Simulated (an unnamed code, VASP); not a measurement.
# SiGe: VASP beside the unnamed code

Contents of INCAR:

```
PREC = Accurate
ENCUT = 410
EDIFF = 1E-6
ISMEAR = 0
SIGMA = 0.1
LREAL = False
LASPH = True
NELM = 120
ALGO = Normal
ISIF = 2
LWAVE = False
LCHARG = True
LDIPOL = True
IDIPOL = 3
DIPOL = 0.5 0.5 0.385
GGA = PE
IVDW = 12
LELF = True
LVHAR = True
LVACPOTAV = True
NBANDS = 26
GGA_COMPAT = False
NELMDL = -8
```

File KPOINTS:

```
Automatic mesh
0
Gamma
  9 9 1
```

File POSCAR:

```
SiGe
1.0
    3.9206516688      0.0000000000      0.0000000000
   -1.9603258344      3.3953839446      0.0000000000
    0.0000000000      0.0000000000     18.6760188852
Si Ge
2 2
Direct
    0.3333333333      0.6666666667      0.2724354411
    0.3333333333      1.6666666667      0.5288075015
    0.6666666667      0.3333333333      0.2409507094
    0.6666666667      1.3333333333      0.4973227699
```

Input for the unnamed code:

```yaml
crystal:
  lattice:
    - [3.9206516688, 0.0, 0.0]
    - [-1.9603258344, 3.3953839446, 0.0]
    - [0.0, 0.0, 18.6760188852]
  atoms:
    - { symbol: Si, position: [0.3333333333, 0.6666666667, 0.2724354411] }
    - { symbol: Ge, position: [0.6666666667, 0.3333333333, 0.2409507094] }
    - { symbol: Si, position: [0.3333333333, 1.6666666667, 0.5288075015] }
    - { symbol: Ge, position: [0.6666666667, 1.3333333333, 0.4973227699] }
basis:
  ecutwfc: 420
kpoints:
  mp_grid: { grid: [9, 9, 1] }
hamiltonian:
  xc: pbe
  pseudopotentials: { kind: paw, paw: { folder: soft_1 } }
  dispersion: d3bj
scf:
  occupations: { method: gaussian, width: 0.1 }
output:
  forces: true
  eigenvalues: true
efield:
  axis: 3
  dipole_correction: true
  ramp_width: 0.04
```

Alike in both runs: task single point; functional PBE; dispersion D3(BJ); k mesh 9 × 9 × 1; occupations gaussian, width 0.1 eV; no spin polarisation.

```csv
,VASP,unnamed code
version,VASP 6.6.1,unnamed code
potentials or method,"VASP PAW PBE potentials, release 64 (Si, Ge_d), cutoff 410 eV","scalar-relativistic, plane waves, PAW"
valence electrons in the cell,36,36
```

VASP gave:

- gap on the k mesh at the Fermi level (eV): 0.48
- least direct gap on the mesh (eV): 0.48
- rms of the force components (eV/Å): 0.037

What did the unnamed code give for the same quantities?

gap on the k mesh at the Fermi level (eV): 0.48; least direct gap on the mesh (eV): 0.48; rms of the force components (eV/Å): 0.039.

Run times:

- unnamed code: 10 s of wall time on 1 thread of an Arm Neoverse N1, started by `dft run input.yaml --threads 1 --pin off --max-ram 3072MiB --backend cpu --events-out ev --progress --plain --runs-dir out`.

Each run was timed once on a host shared with other jobs, which can slow it. A run may also have computed things that aren't shown. The unnamed code was a development build. These times show the scale of the cost.
